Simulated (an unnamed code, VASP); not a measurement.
One calculation of MgO, two programs

```
CELL_PARAMETERS angstrom
0.00000 2.10217 2.10217
2.10217 0.00000 2.10217
2.10217 2.10217 0.00000
ATOMIC_POSITIONS crystal
Mg 0.00000 0.00000 0.00000
O 0.50000 0.50000 0.50000
```

Alike in both runs: task single point; functional r2SCAN; k mesh 8 × 8 × 8; occupations gaussian, width 0.2 eV; no spin polarisation.

```csv
,VASP,unnamed code
version,VASP 6.6.1,unnamed code
potentials or method,"VASP PAW PBE potentials, release 64 (Mg_sv, O)",plane waves
plane-wave cutoff (eV),920,500
valence electrons in the cell,16,16
```

The unnamed code gave:

- gap on the k mesh at the Fermi level (eV): 5.68
- pressure (GPa): 0.0

Question: Estimate VASP's values.

Answer: gap on the k mesh at the Fermi level (eV): 5.70; pressure (GPa): 0.5.

VASP's potentials were made for PBE, not for r2SCAN.

Cost of the runs:

- unnamed code: 0.93 s of wall time on 4 threads of an Arm Neoverse N1, started by `dft run input.yaml --threads 4 --pin off --max-ram 3686MiB --backend cpu --events-out ev --progress --plain --runs-dir out`.

Each run was timed once on a shared host, so it is rough. A run may also have computed things that aren't shown. The unnamed code was a development build. These times show the scale of the cost.
